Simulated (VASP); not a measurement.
Wanted: the native input for a VASP 6.6.1 run.

| Property | Result |
| --- | --- |
| Task | single point |
| Functional | PBE |
| Potentials or basis | VASP PAW PBE potentials, release 64 (Ga_d, Te, O) |
| Cutoff | 600 eV |
| k mesh | 3 × 3 × 2 |
| Occupations | gaussian, width 0.15 eV |
| Spin | no spin polarisation |
| Dipole correction | no |
| Further INCAR settings | ALGO = Normal; EDIFF = 1e-06; NBANDS = 30 |

The structure of Ga2Te2O lies in POSCAR:

```
Ga2Te2O
1.0
    5.2604082764      0.0000000000      0.0000000000
   -2.6302041382      4.5556472017      0.0000000000
    0.0000000000      0.0000000000      4.9768322317
Ga Te O
2 2 1
Direct
    0.3333333333      0.6666666667      0.5000000000
    0.3333333333      0.6666666667      0.0000000000
    0.0000000000      0.0000000000      0.0000000000
    0.6666666667      0.3333333333      0.0000000000
    0.6666666667      0.3333333333      0.5000000000
```

The cell was generated, and may not be a known phase.

These files were run (other wordings do the same):

INCAR

```
PREC = Accurate ; ENCUT = 600
EDIFF = 1E-6 ; ISMEAR = 0
SIGMA = 0.15 ; LREAL = False
LASPH = True ; NELM = 120
ALGO = Normal ; ISIF = 2
LWAVE = False ; LCHARG = False
GGA = PE ; NBANDS = 30
GGA_COMPAT = False
```

KPOINTS

```
regular mesh
0
Gamma
  3 3 2
```

Potentials or basis: VASP PAW PBE potentials, release 64 (Ga_d, Te, O).

Command:

```bash
$ cat potpaw_PBE.64/Ga_d/POTCAR potpaw_PBE.64/Te/POTCAR potpaw_PBE.64/O/POTCAR > POTCAR
$ mpirun -np 1 vasp_std > vasp.out
```

Results of the run:

```
Pressure               : 0.1 GPa
Band gap on the k mesh : zero (bands 22 and 23 overlap by 1.16 eV)
```

Caveat: the k points lie up to 0.63 Å⁻¹ apart, too coarse for converged energies and pressures of a metal; spin-orbit coupling is left out, which moves the levels of the heavy elements.

Wall time 23 s on 1 thread of Intel Xeon 8481C, on a shared host, peak memory 0.26 GiB.
